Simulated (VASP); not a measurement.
Here is a VASP 6.6.1 calculation.

The input INCAR:

```
  PREC = Accurate
  ENCUT = 500
  EDIFF = 1E-6
  ISMEAR = 0
  SIGMA = 0.1
  LREAL = False
  LASPH = True
  NELM = 120
  ALGO = Normal
  ISIF = 2
  LWAVE = False
  LCHARG = False
  GGA = PE
  NBANDS = 16
  GGA_COMPAT = False
```

KPOINTS

```
regular mesh
0
Gamma
  6 6 4
```

File POSCAR:

```
Si
1.0
    3.8676348618      0.0000000000      0.0000000000
    0.0000000000      3.8676348618      0.0000000000
    0.0000000000      0.0000000000      5.4696616612
Si
4
Direct
    0.0000000000      0.0000000000      0.0000000000
    0.0000000000      0.5000000000      0.2500000000
    0.5000000000      0.5000000000      0.5000000000
    0.5000000000      1.0000000000      0.7500000000
```

Potentials or basis: VASP PAW PBE potentials, release 64 (Si).

Command:

```console
$ cat potpaw_PBE.64/Si/POTCAR > POTCAR
$ mpirun -np 1 vasp_std > vasp.out
```

Task: What does it give for the band gap on the k mesh?

Result: 0.65 eV.

Task: Predict the pressure.

Result: 0.0 GPa.

A k mesh can miss the band edges.

Run time: the PBE single point behind this (4 atoms in its input) needed 23 s on one MPI rank of Intel Xeon 8481C. The host was shared with other jobs.
